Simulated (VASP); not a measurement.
# MnNi2Sn in VASP: single point with r2SCAN

Aim: the single point of MnNi2Sn with r2SCAN.

Program: VASP 6.6.1. These are calculated values, not measurements. Logs are shortened: lines on timing, memory, paths and dates and some standing lists are left out, and cuts for length are marked.

### 1 The cell of the first run

The cell holds a slab with vacuum, 4 atoms: a = 4.093 Å, b = 4.332 Å, c = 19.681 Å, α = 90.00°, β = 90.00°, γ = 60.92°.

### 2 Single point, r2SCAN, collinear spin, ferromagnetic start

POSCAR

```
MnNi2Sn
1.0
   -4.0927200000      0.0000000000      0.0000000000
   -2.1051990000      3.7856500000      0.0000000000
    0.0000000000      0.0000000000    -19.6809815400
Ni Mn Sn
2 1 1
Direct
    0.7009340000      0.7237570000      0.5681109700
    0.9936380000      0.0646210000      0.4783186700
    0.7299840000      0.7260870000      0.4318890300
    0.3413840000      0.4054440000      0.5190982800
```

INCAR.step1

```
SYSTEM = MnNi2Sn
PREC = Accurate
ENCUT = 580
ISMEAR = -1
SIGMA = 0.1
LREAL = .False.
LASPH = .True.
NELM = 200
ISPIN = 2
MAGMOM = 0.3 0.3 4 0
LMAXMIX = 4
LDIPOL = .True.
IDIPOL = 3
DIPOL = 0.5 0.5 0.499
NBANDS = 36
GGA = PE
ALGO = Normal
EDIFF = 1E-5
LWAVE = .True.
LCHARG = .False.
GGA_COMPAT = .False.
NELMDL = -8
```

INCAR.step2

```
SYSTEM = MnNi2Sn
PREC = Accurate
ENCUT = 580
EDIFF = 1E-6
ISMEAR = -1
SIGMA = 0.1
LREAL = .False.
LASPH = .True.
NELM = 200
ALGO = Normal
ISIF = 2
LWAVE = .False.
LCHARG = .False.
ISPIN = 2
MAGMOM = 0.3 0.3 4 0
LORBIT = 11
LMAXMIX = 4
LDIPOL = .True.
IDIPOL = 3
DIPOL = 0.5 0.5 0.499
METAGGA = R2SCAN
LMIXTAU = .True.
NBANDS = 36
ISTART = 1
GGA_COMPAT = .False.
```

KPOINTS

```
Automatic mesh
0
Gamma
  5 5 1
  0.5 0 0
```

Potentials or basis: VASP PAW PBE potentials, release 64 (Ni, Mn_pv, Sn_d).

Command:

```bash
$ cat potpaw_PBE.64/Ni/POTCAR potpaw_PBE.64/Mn_pv/POTCAR potpaw_PBE.64/Sn_d/POTCAR > POTCAR
$ cp INCAR.step1 INCAR
$ mpirun -np 1 vasp_std > vasp.out
$ cp INCAR.step2 INCAR
$ mpirun -np 1 vasp_std > vasp.out
```

OUTCAR:

```text
SYSTEM = MnNi2Sn
   PREC = Accurate
   ENCUT = 580
   EDIFF = 1E-6
   ISMEAR = -1
   LREAL = .False.
   LASPH = .True.
   NELM = 200
   ISIF = 2
   ISPIN = 2
   LORBIT = 11
   METAGGA = R2SCAN
   ISTART = 1

 ion  position               nearest neighbor table
   1  0.701  0.724  0.568-   4 2.49   4 2.64   3 2.68   4 2.76   2 2.91   2 3.06
   2  0.994  0.065  0.478-   3 2.38   4 2.47   4 2.62   4 2.63   3 2.68   3 2.79   1 2.91   1 3.06

   3  0.730  0.726  0.432-   2 2.38   1 2.68   2 2.68   4 2.79   2 2.79   4 3.09   4 3.10
   4  0.341  0.405  0.519-   2 2.47   1 2.49   2 2.62   2 2.63   1 2.64   1 2.76   3 2.79   3 3.09
                             3 3.10

  LATTYP: Found a simple monoclinic cell.
 ALAT       =     4.0927200000
 B/A-ratio  =     4.8087779130
 C/A-ratio  =     1.0447022291
 COS(beta)  =    -0.4648439372

  Lattice vectors:

 A1 = (  -4.0927200000,   0.0000000000,   0.0000000000)
 A2 = (   0.0000000000,   0.0000000000,  19.6809815400)
 A3 = (   1.9875210000,   3.7856500000,   0.0000000000)

Analysis of symmetry for initial positions (statically):
=====================================================================
 Subroutine PRICEL returns:
 Original cell was already a primitive cell.

 Routine SETGRP: Setting up the symmetry group for a
 simple monoclinic supercell.

 Subroutine GETGRP returns: Found  1 space group operations
 (whereof  1 operations were pure point group operations)
 out of a pool of  4 trial point group operations.

The static configuration has the point symmetry C_1 .

Analysis of symmetry for dynamics (positions and initial velocities):
=====================================================================
 Subroutine PRICEL returns:
 Original cell was already a primitive cell.

 Routine SETGRP: Setting up the symmetry group for a
 simple monoclinic supercell.

 Subroutine GETGRP returns: Found  1 space group operations
 (whereof  1 operations were pure point group operations)
 out of a pool of  4 trial point group operations.

The dynamic configuration has the point symmetry C_1 .

Analysis of structural, dynamic, and magnetic symmetry:
=====================================================================
 Subroutine PRICEL returns:
 Original cell was already a primitive cell.

 Routine SETGRP: Setting up the symmetry group for a
 simple monoclinic supercell.

 Subroutine GETGRP returns: Found  1 space group operations
 (whereof  1 operations were pure point group operations)
 out of a pool of  4 trial point group operations.

The overall configuration has the point symmetry C_1 .

 Subroutine INISYM returns: Found  1 space group operations
[... 124 lines left out ...]
   NGX = 17   NGY = 17   NGZ = 77

 number of electron      46.9999996 magnetization       4.7947309

 dipolmoment           0.000000      0.000000     -0.028052 electrons x Angstroem

 Free energy of the ion-electron system (eV)
  ---------------------------------------------------
  ext. energy  EPLUGINS =         0.00000000
  ---------------------------------------------------
  free energy    TOTEN  =       -60.66887480 eV

  energy without entropy =      -60.58432082  energy(sigma->0) =      -60.62659781

 E-fermi :  -1.3029     XC(G=0):  -3.4624

 val. band max:       -1.3507563587   @ k =   0.5000   0.4000   0.0000
 cond. band min:      -1.2848699384   @ k =   0.5000   0.0000   0.0000
 fundamental gap:      0.0658864203
 Fermi energy:        -1.3028794450

 spin component 1

 k-point     1 :       0.1000    0.0000    0.0000
  band No.  band energies     occupation
      1     -54.2255      1.00000
      2     -54.1554      1.00000
      3     -54.0693      1.00000
      4     -23.0522      1.00000
      5     -23.0313      1.00000
      6     -23.0075      1.00000
[... 483 lines left out ...]
     34       4.8798      0.00000
     35       5.3445      0.00000
 Fermi energy:        -1.3028794450

 spin component 2

 k-point     1 :       0.1000    0.0000    0.0000
  band No.  band energies     occupation
      1     -48.3630      1.00000
      2     -48.3153      1.00000
      3     -48.3056      1.00000
      4     -23.0587      1.00000
      5     -23.0415      1.00000
      6     -23.0120      1.00000
[... 483 lines left out ...]
     34       4.9879      0.00000
     35       5.5925      0.00000
 [bands above 35 left out]

------------------------ aborting loop because EDIFF is reached ----------------------------------------

 vacuum level on the upper side and lower side of the slab       (xc-potential included)         0.127        -0.180

  FORCE on cell =-STRESS in cart. coord.  units (eV):
  Direction    XX          YY          ZZ          XY          YZ          ZX
  --------------------------------------------------------------------------------------
  -------------------------------------------------------------------------------------
  Total       -1.9098784     -4.2452814     -2.6476664      1.0257120     -0.3559948      0.5808601
  in kB      -10.0349927    -22.3058009    -13.9115205      5.3893547     -1.8704881      3.0519883
  external PRESSURE =     -15.4174380 kB  Pullay stress =       0.0000000 kB

 VOLUME and BASIS-vectors are now :
 -----------------------------------------------------------------------------
  energy-cutoff  :      580.00
  volume of cell :      304.93
      direct lattice vectors                 reciprocal lattice vectors
    -4.092720000  0.000000000  0.000000000    -0.244336285 -0.135875346  0.000000000
    -2.105199000  3.785650000  0.000000000     0.000000000  0.264155429  0.000000000
     0.000000000  0.000000000-19.680981540     0.000000000  0.000000000 -0.050810474

 POSITION                                       TOTAL-FORCE (eV/Angst)
 -----------------------------------------------------------------------------------
     -4.39238      2.73989    -11.18098         0.333309      0.363665      1.518002
     -4.20272      0.24463     -9.41378        -0.878516      0.006654     -0.753750
     -4.51618      2.74871     -8.50000         0.933190     -0.023798     -0.322722
     -2.25073      1.53487    -10.21636        -0.387983     -0.346521     -0.441531
 -----------------------------------------------------------------------------------
    total drift:                               -0.010609     -0.023954     -0.026742

  FREE ENERGIE OF THE ION-ELECTRON SYSTEM (eV)
  ---------------------------------------------------
  free  energy   TOTEN  =       -60.6688747967 eV

  energy  without entropy=      -60.5843208177  energy(sigma->0) =      -60.62659781

 vacuum level on the upper side and lower side of the slab         2.693         2.375

 total charge

# of ion       s       p       d       tot
------------------------------------------
    1        0.371   0.233   8.505   9.109
    2        0.486   0.384   8.438   9.309
    3        0.315   6.149   4.913  11.377
    4        1.100   1.321  10.033  12.454
--------------------------------------------------
tot          2.272   8.088  31.890  42.249

 magnetization (x)

# of ion       s       p       d       tot
------------------------------------------
    1       -0.006  -0.007   0.274   0.261
    2       -0.039  -0.034   0.284   0.211
    3        0.059   0.016   4.127   4.202
    4        0.003  -0.048  -0.007  -0.053
--------------------------------------------------
tot          0.016  -0.073   4.678   4.622
```

OUTCAR.step1:

```text
SYSTEM = MnNi2Sn
   PREC = Accurate
   ENCUT = 580
   ISMEAR = -1
   LREAL = .False.
   LASPH = .True.
   NELM = 200
   ISPIN = 2
[... 1233 lines left out ...]
     -4.51618      2.74871     -8.50000         0.877735     -0.020690     -0.413143
     -2.25073      1.53487    -10.21636        -0.352318     -0.338945     -0.428064
 -----------------------------------------------------------------------------------
    total drift:                               -0.000008     -0.001267     -0.001018

  FREE ENERGIE OF THE ION-ELECTRON SYSTEM (eV)
  ---------------------------------------------------
  free  energy   TOTEN  =       -20.9127178135 eV

  energy  without entropy=      -20.8105676859  energy(sigma->0) =      -20.86164275

 vacuum level on the upper side and lower side of the slab         2.524         2.197
```

OSZICAR.step1:

```text
N       E                     dE             d eps       ncg     rms          rms(c)
DAV:   1     0.355630912279E+03    0.35563E+03   -0.23072E+04  2152   0.126E+03
DAV:   2     0.597934322390E+01   -0.34965E+03   -0.33852E+03  1900   0.334E+02
DAV:   3    -0.222205900447E+02   -0.28200E+02   -0.27736E+02  2200   0.118E+02
[... 23 lines left out ...]
DAV:  27    -0.209124538517E+02   -0.25204E-03   -0.16519E-05  1516   0.119E-02    0.774E-03
DAV:  28    -0.209125684119E+02   -0.11456E-03   -0.73997E-06  1432   0.985E-03    0.541E-03
DAV:  29    -0.209126298100E+02   -0.61398E-04   -0.29875E-06  1424   0.561E-03    0.367E-03
DAV:  30    -0.209126863541E+02   -0.56544E-04   -0.39236E-06  1400   0.678E-03    0.136E-03
DAV:  31    -0.209127084059E+02   -0.22052E-04   -0.11592E-06  1392   0.391E-03    0.890E-04
DAV:  32    -0.209127178135E+02   -0.94075E-05   -0.45080E-07  1408   0.252E-03
   1 F= -.20912718E+02 E0= -.20861643E+02  d E =-.102150E+00  mag=     4.5604
```

It took 82 min on 1 thread of Intel Xeon 8259CL, shared host; peak memory 0.87 GiB.

What came out:

```
Free energy                                           : -60.6689 eV
Largest force                                         : 1.596 eV/Å
Net moment                                            : 4.79 μB per cell
Site moments                                          : Ni +0.26, +0.21; Mn +4.20; Sn -0.05 μB
Valence electrons inside the program's atomic spheres : Ni 9.11, 9.31; Mn 11.38; Sn 12.45
```

Forces on the atoms (eV/Å):
```
Ni   0.333  0.364  1.518
Ni  -0.879  0.007 -0.754
Mn   0.933 -0.024 -0.323
Sn  -0.388 -0.347 -0.442
```

Caveat: the PAW data sets were made with another functional, which shifts forces and pressure a little; spin-orbit coupling is left out, which moves the levels of the heavy elements.
